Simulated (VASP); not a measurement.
# KF (R-3m) in VASP: further runs

Runs on KF. Level: PBE. Tasks: single point.

Program: VASP 6.6.1. These are calculated values, not measurements. Logs are shortened: lines on timing, memory, paths and dates and some standing lists are left out, and cuts for length are marked.

### Step 1. The cell of the first run

Symmetry: R-3m, No. 166, trigonal system. Conventional cell: a = 3.752 Å, b = 3.752 Å, c = 9.644 Å, α = 90.00°, β = 90.00°, γ = 120.00°. Within 3.6 Å of K (site symmetry -3m) lie 6 F at 2.70 Å. F (site symmetry -3m) has 6 K at 2.70 Å within 3.6 Å.

### Step 2. Single point, PBE (19.60 Å³/atom)

File INCAR:

```
SYSTEM = KF
  ALGO = Normal
  EDIFF = 1E-7
  ENCUT = 520
  GGA = PE
  ISIF = 2
  ISMEAR = 0
  LASPH = .True.
  LCHARG = .True.
  LELF = .True.
  LREAL = .False.
  LVHAR = .True.
  LWAVE = .False.
  NBANDS = 15
  NELM = 60
  PREC = Accurate
  SIGMA = 0.05
```

File KPOINTS:

```
k-points
0
Gamma
  8 8 8
  0 0 0
```

File POSCAR:

```
KF
1.0
    0.0871990151      2.7403130639      2.7403130639
    2.7403130639      0.0871990151      2.7403130639
    2.7403130639      2.7403130639      0.0871990151
K F
1 1
Direct
    0.0000000000      0.0000000000      0.0000000000
    0.5000000000      0.5000000000      0.5000000000
```

Potentials or basis: VASP PAW PBE potentials, release 64 (K_sv, F).

Command:

```console
cat potpaw_PBE.64/K_sv/POTCAR potpaw_PBE.64/F/POTCAR > POTCAR
mpirun -np 1 vasp_std > vasp.out
```

OUTCAR:

```text
SYSTEM = KF
   EDIFF = 1E-7
   ENCUT = 520
   GGA = PE
   ISIF = 2
   ISMEAR = 0
   LASPH = .True.
   LREAL = .False.
   NELM = 60
   PREC = Accurate

 ion  position               nearest neighbor table
   1  0.000  0.000  0.000-   2 2.70   2 2.70   2 2.70   2 2.70   2 2.70   2 2.70
   2  0.500  0.500  0.500-   1 2.70   1 2.70   1 2.70   1 2.70   1 2.70   1 2.70

  LATTYP: Found a trigonal (rhomboedric) cell.
 ALAT       =     3.8763687963
 COS(alpha) =     0.5315517071

  Lattice vectors:

 A1 = (   0.0871990151,   2.7403130639,   2.7403130639)
 A2 = (   2.7403130639,   0.0871990151,   2.7403130639)
 A3 = (   2.7403130639,   2.7403130639,   0.0871990151)

Analysis of symmetry for initial positions (statically):
=====================================================================
 Subroutine PRICEL returns:
 Original cell was already a primitive cell.

 Routine SETGRP: Setting up the symmetry group for a
 trigonal (rhombohedral) supercell.

 Subroutine GETGRP returns: Found 12 space group operations
 (whereof 12 operations were pure point group operations)
 out of a pool of 12 trial point group operations.

The static configuration has the point symmetry D_3d.

Analysis of symmetry for dynamics (positions and initial velocities):
=====================================================================
 Subroutine PRICEL returns:
 Original cell was already a primitive cell.

 Routine SETGRP: Setting up the symmetry group for a
 trigonal (rhombohedral) supercell.

 Subroutine GETGRP returns: Found 12 space group operations
 (whereof 12 operations were pure point group operations)
 out of a pool of 12 trial point group operations.

The dynamic configuration has the point symmetry D_3d.

 Subroutine INISYM returns: Found 12 space group operations
 (whereof 12 operations are pure point group operations),
 and found     1 'primitive' translations

----------------------------------------------------------------------------------------

                                     Primitive cell

  volume of cell :      39.1920

  direct lattice vectors                    reciprocal lattice vectors
     0.087199015  2.740313064  2.740313064    -0.191409268  0.185506305  0.185506305
     2.740313064  0.087199015  2.740313064     0.185506305 -0.191409268  0.185506305
     2.740313064  2.740313064  0.087199015     0.185506305  0.185506305 -0.191409268

  length of vectors
     3.876368796  3.876368796  3.876368796     0.324750190  0.324750190  0.324750190

  position of ions in fractional coordinates (direct lattice)
[... 91 lines left out ...]
   NUPDOWN=      -1.0000    fix difference up-down
   EMIN   =  10.00;   EMAX   =-10.00  energy-range for DOS
   EFERMI =   0.00;   METHOD = LEGACY
   ISMEAR =     0;   SIGMA  =   0.05  broadening in eV -4-tet -1-fermi 0-gaus
   EFERMI_NEDOS =   21; number of points for ismear=-14 and -15
   IALGO  =     38    algorithm
   IMIX   =      4    mixing-type and parameters
     AMIX     =   0.40;   BMIX     =  1.00
     AMIX_MAG =   1.60;   BMIX_MAG =  1.00
  volume/ion in A,a.u.               =      19.60       132.24
  Fermi-wavevector in a.u.,A,eV,Ry     =   1.214458  2.294992 20.067331  1.474907
  Thomas-Fermi vector in A             =   2.349877
   LORBIT       =      0    0 simple, 1 ext, 2 COOP (PROOUT), +10 PAW based schemes
   GGA     = PE    functional components
   LHFCALC =     F    Hartree Fock is set to
   AEXX    =    0.0000 exact exchange contribution
   IVDW    =     0    specifies the selected vdW correction
   LEPSILON=     F    determine dielectric tensor
   LRPA    =     F    only Hartree local field effects (RPA)
 non-spin polarized calculation
 Gauss-broadening in eV      SIGMA  =   0.05
  energy-cutoff  :      520.00
  volume of cell :       39.19
 maximum number of plane-waves:      1065
 NGX is ok and might be reduce to    30

 number of electron      15.9999999 magnetization

 Free energy of the ion-electron system (eV)
  ---------------------------------------------------
  ext. energy  EPLUGINS =         0.00000000
  ---------------------------------------------------
  free energy    TOTEN  =        -8.29218889 eV

  energy without entropy =       -8.29218889  energy(sigma->0) =       -8.29218889

 E-fermi :  -2.5308     XC(G=0):  -8.2839

 val. band max:       -2.8502026117   @ k =   0.0000   0.0000   0.0000
 cond. band min:       3.1474012331   @ k =   0.0000   0.0000   0.0000
 fundamental gap:      5.9976038448
 Fermi energy:        -2.5307828807

 k-point     1 :       0.0000    0.0000    0.0000
  band No.  band energies     occupation
      1     -29.0982      2.00000
      2     -21.5111      2.00000
      3     -12.3773      2.00000
      4     -12.3599      2.00000
      5     -12.3599      2.00000
      6      -2.9011      2.00000
      7      -2.8502      2.00000
      8      -2.8502      2.00000
      9       3.1474      0.00000
     10       7.4303      0.00000
     11       7.8684      0.00000
     12       7.8684      0.00000
     13       9.3806      0.00000
     14       9.3806      0.00000
[... 401 lines left out ...]
      2     -21.5573      2.00000
      3     -12.5425      2.00000
      4     -12.4463      2.00000
      5     -12.3801      2.00000
      6      -3.4032      2.00000
      7      -3.0986      2.00000
      8      -3.0235      2.00000
      9       5.2335      0.00000
     10       6.9497      0.00000
     11       8.5648      0.00000
     12       8.8683      0.00000
     13      10.1193      0.00000
     14      10.4146      0.00000
     15      14.8809      0.00000

 [... further k-points ...]

------------------------ aborting loop because EDIFF is reached ----------------------------------------

  FORCE on cell =-STRESS in cart. coord.  units (eV):
  Direction    XX          YY          ZZ          XY          YZ          ZX
  --------------------------------------------------------------------------------------
  -------------------------------------------------------------------------------------
  Total        0.1139189      0.1139189      0.1139189     -0.1154330     -0.1154330     -0.1154330
  in kB        4.6570273      4.6570273      4.6570273     -4.7189264     -4.7189264     -4.7189264
  external PRESSURE =       4.6570273 kB  Pullay stress =       0.0000000 kB

 VOLUME and BASIS-vectors are now :
 -----------------------------------------------------------------------------
  energy-cutoff  :      520.00
  volume of cell :       39.19
      direct lattice vectors                 reciprocal lattice vectors
     0.087199015  2.740313064  2.740313064    -0.191409268  0.185506305  0.185506305
     2.740313064  0.087199015  2.740313064     0.185506305 -0.191409268  0.185506305
     2.740313064  2.740313064  0.087199015     0.185506305  0.185506305 -0.191409268

 POSITION                                       TOTAL-FORCE (eV/Angst)
 -----------------------------------------------------------------------------------
      0.00000      0.00000      0.00000         0.000000      0.000000     -0.000000
      2.78391      2.78391      2.78391        -0.000000     -0.000000      0.000000
 -----------------------------------------------------------------------------------
    total drift:                                0.000000      0.000000      0.000000

  FREE ENERGIE OF THE ION-ELECTRON SYSTEM (eV)
  ---------------------------------------------------
  free  energy   TOTEN  =        -8.2921888893 eV

  energy  without entropy=       -8.2921888893  energy(sigma->0) =       -8.29218889
```

OSZICAR:

```text
N       E                     dE             d eps       ncg     rms          rms(c)
DAV:   1     0.107003885182E+03    0.10700E+03   -0.81372E+03  1950   0.103E+03
DAV:   2    -0.526312436047E+01   -0.11227E+03   -0.10320E+03  2520   0.279E+02
DAV:   3    -0.943391937548E+01   -0.41708E+01   -0.41503E+01  2577   0.484E+01
DAV:   4    -0.956384644465E+01   -0.12993E+00   -0.12990E+00  2641   0.748E+00
DAV:   5    -0.956488468834E+01   -0.10382E-02   -0.10382E-02  2619   0.667E-01    0.629E+00
DAV:   6    -0.832569910348E+01    0.12392E+01   -0.35485E+00  2034   0.145E+01    0.387E+00
DAV:   7    -0.829516249766E+01    0.30537E-01   -0.65741E-02  2454   0.222E+00    0.217E+00
DAV:   8    -0.828984607965E+01    0.53164E-02   -0.52498E-02  2188   0.224E+00    0.196E-01
DAV:   9    -0.829147380075E+01   -0.16277E-02   -0.37858E-03  2447   0.512E-01    0.123E-01
DAV:  10    -0.829205636635E+01   -0.58257E-03   -0.47308E-04  2125   0.186E-01    0.634E-02
DAV:  11    -0.829218918347E+01   -0.13282E-03   -0.12961E-04  2132   0.947E-02    0.194E-02
DAV:  12    -0.829218862658E+01    0.55689E-06   -0.11648E-05  2405   0.335E-02    0.404E-03
DAV:  13    -0.829218887995E+01   -0.25337E-06   -0.20653E-06  2174   0.127E-02    0.220E-03
DAV:  14    -0.829218888934E+01   -0.93958E-08   -0.59459E-08  2126   0.232E-03
   1 F= -.82921889E+01 E0= -.82921889E+01  d E =-.213123E-21
```

stdout:

```text
POSCAR found type information on POSCAR K F
 POSCAR found :  2 types and       2 ions
 scaLAPACK will be used
 LDA part: xc-table for (Slater+PW92), standard interpolation
 POSCAR, INCAR and KPOINTS ok, starting setup
 FFT: planning ... GRIDC
 FFT: planning ... GRID_SOFT
 FFT: planning ... GRID
 WAVECAR not read
 entering main loop
```

It took 34 s on 1 thread of Intel Xeon Platinum 8259CL at 2.50GHz (Skylake/Cascade Lake), shared host; peak memory 0.19 GiB.

Results:

```yaml
Free_energy: -8.2922 eV
Pressure: 0.5 GPa
Band_gap_on_the_k_mesh: 6.00 eV
```

Levels at points of the mesh, in eV from the valence-band top:
```csv
k point,band 5,band 6,band 7,band 8,band 9,band 10,band 11,band 12
"(0.00, 0.00, 0.00)",-9.51,-0.05,0.00,0.00,6.00,10.28,10.72,10.72
"(0.50, 0.00, 0.00)",-9.54,-0.78,-0.40,-0.32,8.96,10.43,11.73,12.15
"(0.50, 0.50, 0.00)",-9.69,-0.25,-0.10,-0.06,8.15,10.11,11.58,13.41
"(0.50, 0.50, 0.50)",-9.53,-0.79,-0.29,-0.29,8.79,10.25,11.85,11.85
```

A k mesh can miss the band edges. As with any semilocal functional, this PBE gap is likely too small.

### Step 3. Single point, PBE (19.60 Å³/atom)

File INCAR:

```
SYSTEM = KF
ALGO = Normal
EDIFF = 1E-7
ENCUT = 520
GGA = PE
ISIF = 2
ISMEAR = 0
LASPH = .True.
LCHARG = .False.
LREAL = .False.
LWAVE = .False.
NBANDS = 15
NELM = 80
PREC = Accurate
SIGMA = 0.05
```

KPOINTS is that of step 2.

File POSCAR:

```
KF
1.0
   -0.0287308582      2.6817274598      2.6817274598
    2.6817274598     -0.0287308582      2.6817274598
    2.6817274598      2.6817274598     -0.0287308582
K F
1 1
Direct
    0.0000000000      0.0000000000      0.0000000000
    0.5000000000      0.5000000000      0.5000000000
```

Potentials or basis: VASP PAW PBE potentials, release 64 (K_sv, F).

Command:

```console
cat potpaw_PBE.64/K_sv/POTCAR potpaw_PBE.64/F/POTCAR > POTCAR
mpirun -np 1 vasp_std > vasp.out
```

Wall time 24 s (1 thread of Intel Xeon Platinum 8259CL at 2.50GHz (Skylake/Cascade Lake), shared host); peak memory 0.18 GiB.

The run converged. Its results:

* Free energy: -8.2970 eV
* Pressure: 0.5 GPa
* Band gap on the k mesh: 6.01 eV

Stress tensor (GPa, compression positive):
```
0.50 0.14 0.14
0.14 0.50 0.14
0.14 0.14 0.50
```

Levels at points of the mesh, in eV from the valence-band top:
```
           k point  band 6  band 7  band 8  band 9  band 10  band 11
(0.00, 0.00, 0.00)   -0.02   -0.02    0.00    6.01    10.54    10.54
(0.50, 0.00, 0.00)   -0.77   -0.34   -0.32    8.93    10.38    11.85
(0.50, 0.50, 0.00)   -0.24   -0.08   -0.07    8.16    10.14    11.59
(0.50, 0.50, 0.50)   -0.77   -0.35   -0.35    8.98    10.44    11.95
```

### Step 4. Single point, PBE (19.60 Å³/atom)

File INCAR:

```
PREC = Accurate
ENCUT = 520
EDIFF = 1E-6
ISMEAR = 0
SIGMA = 0.05
LREAL = False
LASPH = True
NELM = 60
ALGO = Normal
ISIF = 2
LWAVE = False
LCHARG = False
GGA = PE
NBANDS = 15
```

File KPOINTS:

```
regular mesh
0
Gamma
  8 8 8
```

File POSCAR:

```
KF
1.0
    0.0289614189      2.7105742814      2.7105742814
    2.7105742814      0.0289614189      2.7105742814
    2.7105742814      2.7105742814      0.0289614189
K F
1 1
Direct
    0.0000000000      0.0000000000      0.0000000000
    0.5000000000      0.5000000000      0.5000000000
```

Command:

```console
cat potpaw_PBE.64/K_sv/POTCAR potpaw_PBE.64/F/POTCAR > POTCAR
mpirun -np 1 vasp_std > vasp.out
```

Run time: 32 s. Hardware: 1 thread of Intel Xeon Platinum 8259CL at 2.50GHz (Skylake/Cascade Lake), shared host; peak memory 0.19 GiB.

Results (log left out):

| Item | Value |
| --- | --- |
| Free energy | -8.2970 eV |
| Pressure | 0.5 GPa |
| Band gap on the k mesh | 6.02 eV |

Stress tensor (GPa, compression positive):
```
 0.50 -0.15 -0.15
-0.15  0.50 -0.15
-0.15 -0.15  0.50
```

Levels at points of the mesh, in eV from the valence-band top:
```csv
k point,band 4,band 5,band 6,band 7,band 8,band 9,band 10,band 11,band 12,band 13
"(0.00, 0.00, 0.00)",-9.49,-9.49,-0.02,0.00,0.00,6.02,10.49,10.65,10.65,12.23
"(0.50, 0.00, 0.00)",-9.53,-9.52,-0.77,-0.35,-0.32,8.96,10.41,11.87,12.01,14.09
"(0.50, 0.50, 0.00)",-9.69,-9.68,-0.23,-0.07,-0.06,8.17,10.15,11.59,13.46,14.05
"(0.50, 0.50, 0.50)",-9.52,-9.52,-0.77,-0.31,-0.31,8.91,10.35,11.92,11.92,14.11
```

A k mesh can miss the band edges. PBE gaps usually lie below the measured ones, often by a third to a half.

### Step 5. Single point, PBE (19.60 Å³/atom)

File INCAR:

```
SYSTEM = KF
PREC = Accurate
ENCUT = 520
EDIFF = 1E-6
ISMEAR = 0
SIGMA = 0.05
LREAL = .FALSE.
LASPH = .TRUE.
NELM = 60
ALGO = Normal
ISIF = 2
LWAVE = .FALSE.
LCHARG = .TRUE.
GGA = PE
LELF = .TRUE.
LVHAR = .TRUE.
NBANDS = 15
```

File KPOINTS:

```
Automatic mesh
0
G
  8 8 8
  0 0 0
```

File POSCAR:

```
KF
1.0
    0.0579701972      2.7253105590      2.7253105590
    2.7253105590      0.0579701972      2.7253105590
    2.7253105590      2.7253105590      0.0579701972
K F
1 1
Direct
    0.0000000000      0.0000000000      0.0000000000
    0.5000000000      0.5000000000      0.5000000000
```

Command:

```console
cat potpaw_PBE.64/K_sv/POTCAR potpaw_PBE.64/F/POTCAR > POTCAR
mpirun -np 1 vasp_std > vasp.out
```

It took 35 s on 1 thread of Intel Xeon Platinum 8259CL at 2.50GHz (Skylake/Cascade Lake), shared host; peak memory 0.19 GiB.

It converged, with:

```
Free energy            : -8.2952 eV
Pressure               : 0.5 GPa
Band gap on the k mesh : 6.01 eV
```

Stress tensor (GPa, compression positive):
```
 0.49 -0.30 -0.30
-0.30  0.49 -0.30
-0.30 -0.30  0.49
```

Levels at points of the mesh, in eV from the valence-band top:
| k point | band 4 | band 5 | band 6 | band 7 | band 8 | band 9 | band 10 | band 11 | band 12 | band 13 |
| --- | --- | --- | --- | --- | --- | --- | --- | --- | --- | --- |
| (0.00, 0.00, 0.00) | -9.50 | -9.50 | -0.03 | 0.00 | 0.00 | 6.01 | 10.39 | 10.69 | 10.69 | 12.23 |
| (0.50, 0.00, 0.00) | -9.54 | -9.53 | -0.77 | -0.37 | -0.32 | 8.96 | 10.42 | 11.80 | 12.08 | 14.05 |
| (0.50, 0.50, 0.00) | -9.70 | -9.68 | -0.24 | -0.09 | -0.06 | 8.16 | 10.13 | 11.58 | 13.44 | 14.03 |
| (0.50, 0.50, 0.50) | -9.52 | -9.52 | -0.78 | -0.30 | -0.30 | 8.85 | 10.30 | 11.89 | 11.89 | 14.09 |

A k mesh can miss the band edges.

### Step 6. Single point, PBE (19.60 Å³/atom)

File INCAR:

```
ALGO = Normal
EDIFF = 1E-6
ENCUT = 520
GGA = PE
ISIF = 2
ISMEAR = 0
LASPH = True
LCHARG = False
LREAL = False
LWAVE = False
NBANDS = 15
NELM = 100
PREC = Accurate
SIGMA = 0.05
```

File KPOINTS:

```
k-points
0
Gamma
  8 8 8
```

File POSCAR:

```
KF
1.0
   -0.0574072452      2.6676202169      2.6676202169
    2.6676202169     -0.0574072452      2.6676202169
    2.6676202169      2.6676202169     -0.0574072452
K F
1 1
Direct
    0.0000000000      0.0000000000      0.0000000000
    0.5000000000      0.5000000000      0.5000000000
```

Potentials or basis: VASP PAW PBE potentials, release 64 (K_sv, F).

Command:

```console
cat potpaw_PBE.64/K_sv/POTCAR potpaw_PBE.64/F/POTCAR > POTCAR
mpirun -np 1 vasp_std > vasp.out
```

Wall time 26 s (1 thread of Intel Xeon Platinum 8259CL at 2.50GHz (Skylake/Cascade Lake), shared host); peak memory 0.18 GiB.

The run converged. Its results:

```
Free energy            : -8.2954 eV
Pressure               : 0.5 GPa
Band gap on the k mesh : 6.00 eV
```

Stress tensor (GPa, compression positive):
```
0.49 0.27 0.27
0.27 0.49 0.27
0.27 0.27 0.49
```

Levels at points of the mesh, in eV from the valence-band top:
```csv
k point,band 4,band 5,band 6,band 7,band 8,band 9,band 10,band 11,band 12,band 13
"(0.00, 0.00, 0.00)",-9.51,-9.50,-0.03,-0.03,0.00,6.00,10.47,10.47,10.79,12.22
"(0.50, 0.00, 0.00)",-9.54,-9.54,-0.79,-0.36,-0.31,8.90,10.35,11.76,12.05,14.04
"(0.50, 0.50, 0.00)",-9.71,-9.69,-0.25,-0.10,-0.07,8.15,10.12,11.58,13.43,14.00
"(0.50, 0.50, 0.50)",-9.56,-9.56,-0.78,-0.38,-0.38,9.01,10.48,11.95,11.95,14.12
```

### Step 7. The runs side by side

```csv
cell,gap on the mesh (eV),pressure (GPa)
"a = 3.876 Å, angles 57.9°, 2 atoms",6.00,0.5
"a = 3.793 Å, angles 60.7°, 2 atoms",6.01,0.5
"a = 3.833 Å, angles 59.3°, 2 atoms",6.02,0.5
"a = 3.855 Å, angles 58.6°, 2 atoms",6.01,0.5
"a = 3.773 Å, angles 61.4°, 2 atoms",6.00,0.5
```

Alike in all rows: task single point; level PBE; potentials or basis VASP PAW PBE potentials, release 64 (K_sv, F); no spin polarisation; k mesh 8 × 8 × 8; cutoff (eV) 520; smearing gaussian 0.05 eV.

Absolute energies hang on the potentials; compare differences alone.
